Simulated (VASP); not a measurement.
# HPt2 (I4/mmm) in VASP: a series of runs, part 2 of 2

VASP 6.6.1.

### Step 3. Single point, PBE

Input file INCAR:

```
SYSTEM = HPt2
ALGO = Normal
EDIFF = 1E-6
ENCUT = 500
GGA = PE
GGA_COMPAT = .False.
ISIF = 2
ISMEAR = 0
LASPH = .True.
LCHARG = .False.
LREAL = .False.
LWAVE = .False.
NBANDS = 18
NELM = 120
PREC = Accurate
SIGMA = 0.1
```

Input file KPOINTS:

```
k-points
0
Gamma
  6 6 6
  0 0 0
```

Input file POSCAR:

```
HPt2
1.0
   -1.8357022468      1.8357022468      3.0340564257
    1.8357022468     -1.8357022468      3.0340564257
    1.8357022468      1.8357022468     -3.0340564257
H Pt
1 2
Direct
    0.0000000000      0.0000000000      0.0000000000
    0.7138662951      0.7138662951      0.0000000000
    0.2861337049      0.2861337049      0.0000000000
```

Potentials or basis: VASP PAW PBE potentials, release 64 (H, Pt).

On the command line:

```console
> cat potpaw_PBE.64/H/POTCAR potpaw_PBE.64/Pt/POTCAR > POTCAR
> mpirun -np 1 vasp_std > vasp.out
```

OUTCAR:

```text
SYSTEM = HPt2
   EDIFF = 1E-6
   ENCUT = 500
   GGA = PE
   ISIF = 2
   ISMEAR = 0
   LASPH = .True.
   LREAL = .False.
   NELM = 120
   PREC = Accurate

 ion  position               nearest neighbor table
   1  0.000  0.000  0.000-   2 1.74   3 1.74
   2  0.714  0.714  0.000-   1 1.74   3 2.60   3 2.63   3 2.63   3 2.63   3 2.63   3 3.47
   3  0.286  0.286  0.000-   1 1.74   2 2.60   2 2.63   2 2.63   2 2.63   2 2.63   2 3.47

  LATTYP: Found a body centered tetragonal cell.
 ALAT       =     3.6714044936
 C/A-ratio  =     1.6528042230

  Lattice vectors:

 A1 = (  -1.8357022468,   1.8357022468,   3.0340564257)
 A2 = (   1.8357022468,  -1.8357022468,   3.0340564257)
 A3 = (   1.8357022468,   1.8357022468,  -3.0340564257)

Analysis of symmetry for initial positions (statically):
=====================================================================
 Subroutine PRICEL returns:
 Original cell was already a primitive cell.

 Routine SETGRP: Setting up the symmetry group for a
 body centered tetragonal supercell.

 Subroutine GETGRP returns: Found 16 space group operations
 (whereof 16 operations were pure point group operations)
 out of a pool of 16 trial point group operations.

The static configuration has the point symmetry D_4h.

Analysis of symmetry for dynamics (positions and initial velocities):
=====================================================================
 Subroutine PRICEL returns:
 Original cell was already a primitive cell.

 Routine SETGRP: Setting up the symmetry group for a
 body centered tetragonal supercell.

 Subroutine GETGRP returns: Found 16 space group operations
 (whereof 16 operations were pure point group operations)
 out of a pool of 16 trial point group operations.

The dynamic configuration has the point symmetry D_4h.

 Subroutine INISYM returns: Found 16 space group operations
 (whereof 16 operations are pure point group operations),
 and found     1 'primitive' translations

----------------------------------------------------------------------------------------

                                     Primitive cell

  volume of cell :      40.8967

  direct lattice vectors                    reciprocal lattice vectors
    -1.835702247  1.835702247  3.034056426     0.000000000  0.272375327  0.164795880
     1.835702247 -1.835702247  3.034056426     0.272375327  0.000000000  0.164795880
     1.835702247  1.835702247 -3.034056426     0.272375327  0.272375327  0.000000000

  length of vectors
     3.993132088  3.993132088  3.993132088     0.318348867  0.318348867  0.385196882

  position of ions in fractional coordinates (direct lattice)
     0.000000000  0.000000000  0.000000000
     0.713866295  0.713866295  0.000000000
     0.286133705  0.286133705  0.000000000

  ion indices of the primitive-cell ions
   primitive index   ion index
                 1           1
                 2           2
                 3           3

----------------------------------------------------------------------------------------

 KPOINTS: k-points

Automatic generation of k-mesh.
 Grid dimensions read from file:
 generate k-points for:    6    6    6

 Generating k-lattice:

  Cartesian coordinates                     Fractional coordinates (reciprocal lattice)
     0.000000000  0.045395888  0.027465980     0.166666667  0.000000000  0.000000000
     0.045395888  0.000000000  0.027465980     0.000000000  0.166666667  0.000000000
     0.045395888  0.045395888  0.000000000     0.000000000  0.000000000  0.166666667

  Length of vectors
     0.053058144  0.053058144  0.064199480

  Shift w.r.t. Gamma in fractional coordinates (k-lattice)
     0.000000000  0.000000000  0.000000000

 Subroutine IBZKPT returns following result:
 ===========================================

 Found     30 irreducible k-points:

 Following reciprocal coordinates:
            Coordinates               Weight
  0.000000  0.000000  0.000000      1.000000
  0.166667  0.000000  0.000000      8.000000
  0.333333  0.000000 -0.000000      8.000000
  0.500000  0.000000 -0.000000      4.000000
  0.166667  0.166667  0.000000      8.000000
  0.333333  0.166667 -0.000000     16.000000
[... 16 lines left out ...]
 -0.333333 -0.333333  0.166667      8.000000
 -0.166667 -0.333333  0.166667      8.000000
 [... further k-points ...]
   k-points           NKPTS =     30   k-points in BZ     NKDIM =     30   number of bands    NBANDS=     18
   number of dos      NEDOS =    301   number of ions     NIONS =      3
   total plane-waves  NPLWV =  27000
   dimension x,y,z NGX =    30 NGY =   30 NGZ =   30
   dimension x,y,z NGXF=    60 NGYF=   60 NGZF=   60
   ions per type =               1   2
   NGX,Y,Z   is equivalent  to a cutoff of  12.49, 12.49, 12.49 a.u.
   NGXF,Y,Z  is equivalent  to a cutoff of  24.98, 24.98, 24.98 a.u.
 SYSTEM =  HPt2
   PREC   = accura    normal or accurate (medium, high low for compatibility)
   ISTART =      0    job   : 0-new  1-cont  2-samecut
   ICHARG =      2    charge: 1-file 2-atom 10-const
   ISPIN  =      1    spin polarized calculation?
   LNONCOLLINEAR =      F non collinear calculations
   LSORBIT =      F    spin-orbit coupling
   LASPH  =      T    aspherical Exc in radial PAW
   ENCUT  =  500.0 eV  36.75 Ry    6.06 a.u.   7.28  7.28  7.28*2*pi/ulx,y,z
   NELM   =    120;   NELMIN=  2; NELMDL= -5     # of ELM steps
   EDIFF  = 0.1E-05   stopping-criterion for ELM
   LREAL  =      F    real-space projection
   EDIFFG = 0.1E-04   stopping-criterion for IOM
   NSW    =      0    number of steps for IOM
   IBRION =     -1    ionic relax: 0-MD 1-quasi-New 2-CG
   NFREE  =      0    steps in history (QN), initial steepest desc. (CG)
   ISIF   =      2    stress and relaxation
   ISYM   =      2    0-nonsym 1-usesym 2-fastsym
   POTIM  = 0.5000    time-step for ionic-motion
   TEBEG  =    0.0;   TEEND  =   0.0 temperature during run
   PSTRESS=    0.0 pullay stress
   NELECT =      21.0000    total number of electrons
   NUPDOWN=      -1.0000    fix difference up-down
   EMIN   =  10.00;   EMAX   =-10.00  energy-range for DOS
   EFERMI =   0.00;   METHOD = LEGACY
   ISMEAR =     0;   SIGMA  =   0.10  broadening in eV -4-tet -1-fermi 0-gaus
   EFERMI_NEDOS =   21; number of points for ismear=-14 and -15
   IALGO  =     38    algorithm
   IMIX   =      4    mixing-type and parameters
     AMIX     =   0.40;   BMIX     =  1.00
     AMIX_MAG =   1.60;   BMIX_MAG =  1.00
  volume/ion in A,a.u.               =      13.63        91.99
  Fermi-wavevector in a.u.,A,eV,Ry     =   1.310947  2.477331 23.382738  1.718583
  Thomas-Fermi vector in A             =   2.441443
   LORBIT       =      0    0 simple, 1 ext, 2 COOP (PROOUT), +10 PAW based schemes
   GGA     = PE    functional components
   LHFCALC =     F    Hartree Fock is set to
   AEXX    =    0.0000 exact exchange contribution
   IVDW    =     0    specifies the selected vdW correction
   LEPSILON=     F    determine dielectric tensor
   LRPA    =     F    only Hartree local field effects (RPA)
 non-spin polarized calculation
 Gauss-broadening in eV      SIGMA  =   0.10
  energy-cutoff  :      500.00
  volume of cell :       40.90
 maximum number of plane-waves:      1051
 NGX is ok and might be reduce to    30

 number of electron      21.0000001 magnetization

 Free energy of the ion-electron system (eV)
  ---------------------------------------------------
  ext. energy  EPLUGINS =         0.00000000
  ---------------------------------------------------
  free energy    TOTEN  =       -14.64733879 eV

  energy without entropy =      -14.63420182  energy(sigma->0) =      -14.64077031

 E-fermi :   7.1460     XC(G=0): -11.8299

 val. band max:        7.1386008063   @ k =   0.0000   0.0000   0.0000
 cond. band min:       7.1838247888   @ k =  -0.3333   0.5000   0.3333
 fundamental gap:      0.0452239825
 Fermi energy:         7.1460356453

 k-point     1 :       0.0000    0.0000    0.0000
  band No.  band energies     occupation
      1      -1.9779      2.00000
      2       1.3895      2.00000
      3       1.9568      2.00000
      4       2.2407      2.00000
      5       3.0144      2.00000
      6       3.0144      2.00000
[... 10 lines left out ...]
     17      20.3953      0.00000
     18      22.1718      0.00000
[... 466 lines left out ...]
      2       1.8984      2.00000
      3       2.2372      2.00000
      4       2.2625      2.00000
      5       3.2504      2.00000
      6       3.9923      2.00000
[... 10 lines left out ...]
     17      22.1138      0.00000
     18      23.0034      0.00000

 [... further k-points ...]

------------------------ aborting loop because EDIFF is reached ----------------------------------------

  FORCE on cell =-STRESS in cart. coord.  units (eV):
  Direction    XX          YY          ZZ          XY          YZ          ZX
  --------------------------------------------------------------------------------------
  -------------------------------------------------------------------------------------
  Total       -0.1100404     -0.1100404      0.0028912      0.0000000      0.0000000      0.0000000
  in kB       -4.3109651     -4.3109651      0.1132673      0.0000000      0.0000000      0.0000000
  external PRESSURE =      -2.8362209 kB  Pullay stress =       0.0000000 kB

 VOLUME and BASIS-vectors are now :
 -----------------------------------------------------------------------------
  energy-cutoff  :      500.00
  volume of cell :       40.90
      direct lattice vectors                 reciprocal lattice vectors
    -1.835702247  1.835702247  3.034056426     0.000000000  0.272375327  0.164795880
     1.835702247 -1.835702247  3.034056426     0.272375327  0.000000000  0.164795880
     1.835702247  1.835702247 -3.034056426     0.272375327  0.272375327  0.000000000

 POSITION                                       TOTAL-FORCE (eV/Angst)
 -----------------------------------------------------------------------------------
      0.00000      0.00000      0.00000        -0.000000     -0.000000     -0.000000
      0.00000      0.00000      4.33182         0.000000      0.000000     -0.007024
      0.00000      0.00000      1.73629         0.000000      0.000000      0.007024
 -----------------------------------------------------------------------------------
    total drift:                               -0.000000     -0.000000     -0.000000

  FREE ENERGIE OF THE ION-ELECTRON SYSTEM (eV)
  ---------------------------------------------------
  free  energy   TOTEN  =       -14.6473387917 eV

  energy  without entropy=      -14.6342018226  energy(sigma->0) =      -14.64077031
```

stdout:

```text
POSCAR found type information on POSCAR H Pt
 POSCAR found :  2 types and       3 ions
 scaLAPACK will be used
 LDA part: xc-table for (Slater+PW92), standard interpolation
 POSCAR, INCAR and KPOINTS ok, starting setup
 FFT: planning ... GRIDC
 FFT: planning ... GRID_SOFT
 FFT: planning ... GRID
 WAVECAR not read
 entering main loop
```

Wall time 19 s (1 thread of Intel Xeon 8481C, shared host); peak memory 0.18 GiB.

What came out:

```yaml
Free_energy: -14.6473 eV
Pressure: -0.3 GPa
Largest_force: 0.007 eV/Å
Band_gap_on_the_k_mesh: zero (an odd number of electrons rules out a gap without spin polarisation)
```

Forces in eV/Å, atoms in the order of the input:
```
H    0.000  0.000  0.000
Pt   0.000  0.000 -0.007
Pt   0.000  0.000  0.007
```

Caveat: spin-orbit coupling is left out, which moves the levels of the heavy elements.

The gap in the log of VASP goes by the Fermi energy; the results here count the filled bands.